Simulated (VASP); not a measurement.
NbSi31 (a cell with a defect), 32 atoms in the cell. The cell holds a defect, 32 atoms: a = 9.474 Å, b = 9.474 Å, c = 9.474 Å, α = 109.47°, β = 109.47°, γ = 109.47°. 

* Program: VASP 6.6.1
* Task: relaxation of the atoms
* Functional: PBE
* Potentials or basis: VASP PAW PBE potentials, release 64 (Nb_sv, Si)
* Cutoff: 520 eV
* k mesh: 2 × 2 × 2, shifted
* Occupations: gaussian, width 0.02 eV
* Spin: no spin polarisation
* Dipole correction: no
* Charge: 1
* Further INCAR settings: LREAL = Auto; ALGO = Normal; EDIFF = 1e-07; IBRION = 2; EDIFFG = -0.03; NSW = 60; NELECT = 136.0

Potentials or basis: VASP PAW PBE potentials, release 64 (Nb_sv, Si).

Command:

```bash
$ cat potpaw_PBE.64/Nb_sv/POTCAR potpaw_PBE.64/Si/POTCAR > POTCAR
$ mpirun -np 4 vasp_std > vasp.out
```

Hardware: 4 MPI ranks on Intel(R) Xeon(R) Platinum 8259CL CPU @ 2.50GHz (Skylake/Cascade Lake), with other jobs on the host.

Problem. How long does it take, and how much memory?

Solution. Run time: 3.3 min on 4 MPI ranks on Intel(R) Xeon(R) Platinum 8259CL CPU @ 2.50GHz (Skylake/Cascade Lake), with other jobs on the host, peak memory 0.51 GiB a rank. Counts: scf iterations 39, k points 2, ion steps 4.
